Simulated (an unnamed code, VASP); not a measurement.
# Two plane-wave programs on Ta16H3CCl

File INCAR:

```
PREC     = Accurate       # precision mode
ENCUT    = 520            # plane-wave cutoff, eV
EDIFF    = 1E-6           # SCF threshold, eV
ISMEAR   = 0              # smearing method
SIGMA    = 0.1            # smearing width, eV
LREAL    = Auto         
LASPH    = T              # aspherical terms in the spheres
NELM     = 100            # most SCF steps
ALGO     = Normal         # electronic algorithm
ISIF     = 2              # what is computed and relaxed
LWAVE    = F              # write WAVECAR
LCHARG   = F              # write CHGCAR
LDIPOL   = T            
IDIPOL   = 3            
DIPOL    = 0.5 0.5 0.469
GGA      = PE             # functional
IVDW     = 12             # dispersion correction
NBANDS   = 111            # bands
```

File KPOINTS:

```
Automatic mesh
0
Gamma
  3 3 1
```

The input POSCAR:

```
Ta16H3CCl
1.0
    6.5698933884      0.0000000000      0.0000000000
    0.0000000000      6.5698933884      0.0000000000
    0.0000000000      0.0000000000     25.0752200413
Ta C Cl H
16 1 1 3
Direct
    0.2500000000      0.7500000000      0.3190400717
    0.2500000000      0.2500000000      0.3190400717
    0.7500000000      0.7500000000      0.3190400717
    0.7500000000      0.2500000000      0.3190400717
    0.5000000000      0.5000000000      0.3845419235
    0.5000000000      0.0000000000      0.3845419235
    0.0000000000      0.5000000000      0.3845419235
    0.0000000000      0.0000000000      0.3845419235
    0.7500151414      0.2493636734      0.4507339240
    0.7499857488      0.7525881244      0.4495499501
    0.2500238961      0.2509121405      0.4505633799
    0.2500904535      0.7484599305      0.4484383483
    0.0166237754     -0.0045973851      0.5134832479
   -0.0011835769      0.5106846383      0.5104004542
    0.4835691121     -0.0044779773      0.5134976467
    0.5012202691      0.5103474721      0.5104343226
   -0.2479253280     -0.1496018030      0.6435749907
   -0.2491018464      0.0597174018      0.5919801060
   -0.2498510381     -0.2896261860      0.6198122407
   -0.1073738248     -0.1307792213      0.6664409993
   -0.3857804535     -0.1291582184      0.6674388750
```

Input for the unnamed code:

```yaml
crystal:
  lattice:
    - [6.5698933884, 0.0, 0.0]
    - [0.0, 6.5698933884, 0.0]
    - [0.0, 0.0, 25.0752200413]
  atoms:
    - { symbol: Ta, position: [0.25, 0.75, 0.3190400717] }
    - { symbol: Ta, position: [0.25, 0.25, 0.3190400717] }
    - { symbol: Ta, position: [0.75, 0.75, 0.3190400717] }
    - { symbol: Ta, position: [0.75, 0.25, 0.3190400717] }
    - { symbol: Ta, position: [0.5, 0.5, 0.3845419235] }
    - { symbol: Ta, position: [0.5, 0.0, 0.3845419235] }
    - { symbol: Ta, position: [0.0, 0.5, 0.3845419235] }
    - { symbol: Ta, position: [0.0, 0.0, 0.3845419235] }
    - { symbol: Ta, position: [0.7500151414, 0.2493636734, 0.450733924] }
    - { symbol: Ta, position: [0.7499857488, 0.7525881244, 0.4495499501] }
    - { symbol: Ta, position: [0.2500238961, 0.2509121405, 0.4505633799] }
    - { symbol: Ta, position: [0.2500904535, 0.7484599305, 0.4484383483] }
    - { symbol: Ta, position: [0.0166237754, -0.0045973851, 0.5134832479] }
    - { symbol: Ta, position: [-0.0011835769, 0.5106846383, 0.5104004542] }
    - { symbol: Ta, position: [0.4835691121, -0.0044779773, 0.5134976467] }
    - { symbol: Ta, position: [0.5012202691, 0.5103474721, 0.5104343226] }
    - { symbol: C, position: [-0.247925328, -0.149601803, 0.6435749907] }
    - { symbol: Cl, position: [-0.2491018464, 0.0597174018, 0.591980106] }
    - { symbol: H, position: [-0.2498510381, -0.289626186, 0.6198122407] }
    - { symbol: H, position: [-0.1073738248, -0.1307792213, 0.6664409993] }
    - { symbol: H, position: [-0.3857804535, -0.1291582184, 0.667438875] }
basis:
  ecutwfc: 420
kpoints:
  mp_grid: { grid: [3, 3, 1] }
hamiltonian:
  xc: pbe
  dispersion: d3bj
scf:
  occupations: { method: gaussian, width: 0.1 }
output:
  forces: true
  eigenvalues: true
  write_density: true
  volumetric_format: npy
efield:
  axis: 3
  dipole_correction: true
  ramp_width: 0.04
```

Alike in both runs: task single point; functional PBE; dispersion D3(BJ); k mesh 3 × 3 × 1; occupations gaussian, width 0.1 eV; no spin polarisation.

|  | VASP | unnamed code |
| --- | --- | --- |
| version | VASP 6.6.1 | unnamed code |
| potentials or method | VASP PAW PBE potentials, release 64 (Ta_pv, C, Cl, H) | scalar-relativistic, plane waves, PAW |
| plane-wave cutoff (eV) | 520 | 420 |
| valence electrons in the cell | 190 | 222 |

|  | VASP | unnamed code | unnamed code less VASP |
| --- | --- | --- | --- |
| gap on the k mesh at the Fermi level (eV) | none | none | - |
| rms of the force components (eV/Å) | 0.236 | 0.235 | -0.0012 |

Atom by atom the forces differ by 0.013 eV/Å (rms over components). A gap of «none» marks a metal or a gap that the smearing closes. VASP's potentials hold 190 valence electrons a cell and the unnamed code's 222, so a difference there can come from the potentials and not from the codes.

Neither program's run includes spin-orbit coupling.

Run times:

- unnamed code: 27 s of wall time on 4 threads of an Arm Neoverse V1, started by `dft run input.yaml --threads 4 --pin off --max-ram 10240MiB --backend cpu --events-out ev --progress --plain --runs-dir out`.

Each run was timed once on a host shared with other jobs, which can slow it. A run may also have computed things that aren't shown. The unnamed code was a development build.
